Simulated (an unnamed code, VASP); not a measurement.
## MgI2 in VASP and in the unnamed code

```xyz
3
Lattice="0.0000 3.6539 3.7557 3.6539 0.0000 3.7557 3.6539 3.6539 0.0000" Properties=species:S:1:pos:R:3 pbc="T T T"
Mg    0.0000    0.0000    0.0000
I     1.8270    1.8270    1.8779
I     5.4809    5.4809    5.6336
```

Change from the starting cell: biaxial_xy strain -2.7%.

Alike in both runs: task single point; functional PBE; k mesh 6 × 6 × 6; occupations fermi-dirac, width 0.02 eV; no spin polarisation.

|  | VASP | unnamed code |
| --- | --- | --- |
| version | VASP 6.6.1 | unnamed code |
| potentials or method | VASP PAW PBE potentials, release 64 (Mg, I) | plane waves, PAW |
| plane-wave cutoff (eV) | 520 | 420 |
| valence electrons in the cell | 16 | 44 |

|  | VASP | unnamed code | unnamed code less VASP |
| --- | --- | --- | --- |
| pressure (GPa) | 2.0 | 2.1 | +0.05 |
| traceless stress, the component that is largest in VASP (GPa) | -1.80 | -1.80 | +0.001 |

With one functional, cell and mesh, what is left measures potentials, basis and numerics. VASP's potentials hold 16 valence electrons a cell and the unnamed code's 44, so a difference there can come from the potentials and not from the codes.

Spin-orbit coupling is off throughout.
